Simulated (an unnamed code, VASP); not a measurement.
# Two plane-wave programs on Al2GaSb3

The input INCAR:

```
SYSTEM = Al2GaSb3
ALGO = Normal ; EDIFF = 1E-6
ENCUT = 520 ; GGA = PE
ISIF = 2 ; ISMEAR = 0
LASPH = .TRUE. ; LCHARG = .TRUE.
LELF = .TRUE. ; LREAL = .FALSE.
LVHAR = .TRUE. ; LWAVE = .FALSE.
NBANDS = 46 ; NELM = 60
PREC = Accurate ; SIGMA = 0.1
```

The input KPOINTS:

```
k-points
0
G
  4 2 2
  0 0 0
```

The input POSCAR:

```
Al2GaSb3
1.0
    4.3996576291      0.0000000000      0.0000000000
    0.0000000000      7.6204305496      0.0000000000
    0.0000000000      0.0000000000     10.7746777000
Al Ga Sb
4 2 6
Direct
    0.0000000000      0.0000000000      0.2498730000
    0.5000000000      0.5000000000      0.2498730000
    0.5000000000      0.1666666667      0.5838520000
    1.0000000000      0.6666666667      0.5838520000
    1.0000000000      0.3333333333      0.9164620000
    0.5000000000      0.8333333333      0.9164620000
    0.0000000000      0.0000000000      0.9997540000
    0.5000000000      0.5000000000      0.9997540000
    0.5000000000      0.1666666667      0.3333150000
    1.0000000000      0.6666666667      0.3333150000
    1.0000000000      0.3333333333      0.6667430000
    0.5000000000      0.8333333333      0.6667430000
```

Input for the unnamed code:

```yaml
crystal:
  lattice:
    - [4.3996576291, 0.0, 0.0]
    - [0.0, 7.6204305496, 0.0]
    - [0.0, 0.0, 10.7746777]
  atoms:
    - { symbol: Al, position: [0.0, 0.0, 0.249873] }
    - { symbol: Al, position: [0.5, 0.5, 0.249873] }
    - { symbol: Al, position: [0.5, 0.1666666667, 0.583852] }
    - { symbol: Al, position: [1.0, 0.6666666667, 0.583852] }
    - { symbol: Ga, position: [1.0, 0.3333333333, 0.916462] }
    - { symbol: Ga, position: [0.5, 0.8333333333, 0.916462] }
    - { symbol: Sb, position: [0.0, 0.0, 0.999754] }
    - { symbol: Sb, position: [0.5, 0.5, 0.999754] }
    - { symbol: Sb, position: [0.5, 0.1666666667, 0.333315] }
    - { symbol: Sb, position: [1.0, 0.6666666667, 0.333315] }
    - { symbol: Sb, position: [1.0, 0.3333333333, 0.666743] }
    - { symbol: Sb, position: [0.5, 0.8333333333, 0.666743] }
basis:
  ecutwfc: 420
kpoints:
  mp_grid: { grid: [4, 2, 2] }
hamiltonian:
  xc: pbe
scf:
  occupations: { method: gaussian, width: 0.1 }
  lower_state_search: "off"
output:
  forces: true
  stress: true
  eigenvalues: true
```

Alike in both runs: task single point; functional PBE; k mesh 4 × 2 × 2; occupations gaussian, width 0.1 eV; no spin polarisation.

|  | VASP | unnamed code |
| --- | --- | --- |
| version | VASP 6.6.1 | unnamed code |
| potentials or method | VASP PAW PBE potentials, release 64 (Al, Ga_d, Sb) | scalar-relativistic, plane waves, PAW |
| plane-wave cutoff (eV) | 520 | 420 |
| valence electrons in the cell | 68 | 128 |

The unnamed code gave:

| Property | Result |
| --- | --- |
| gap on the k mesh at the Fermi level (eV) | 0.38 |
| least direct gap on the mesh (eV) | 0.38 |
| pressure (GPa) | 0.0 |
| traceless stress, the component that is largest in VASP (GPa) | 0.44 |
| rms of the force components (eV/Å) | 0.018 |

Task: Estimate VASP's values.

Result: gap on the k mesh at the Fermi level (eV): 0.38; least direct gap on the mesh (eV): 0.38; pressure (GPa): 0.1; traceless stress, the component that is largest in VASP (GPa): 0.44; rms of the force components (eV/Å): 0.017.

Atom by atom the forces differ by 0.003 eV/Å (rms over components). With one functional, cell and mesh, what is left measures potentials, basis and numerics. VASP's potentials hold 68 valence electrons a cell and the unnamed code's 128, so a difference there can come from the potentials and not from the codes.

Spin-orbit coupling is off throughout.

Time and hardware:

- unnamed code: 5.3 s of wall time on 4 threads of an Arm Neoverse V2, started by `dft run input.yaml --threads 4 --pin off --max-ram 8192MiB --backend cpu --events-out ev --progress --plain --runs-dir out`.

Each time is that of a single run on a shared host, so it is rough. A time includes anything else that the run computed. The unnamed code was a development build. These times show the scale of the cost.
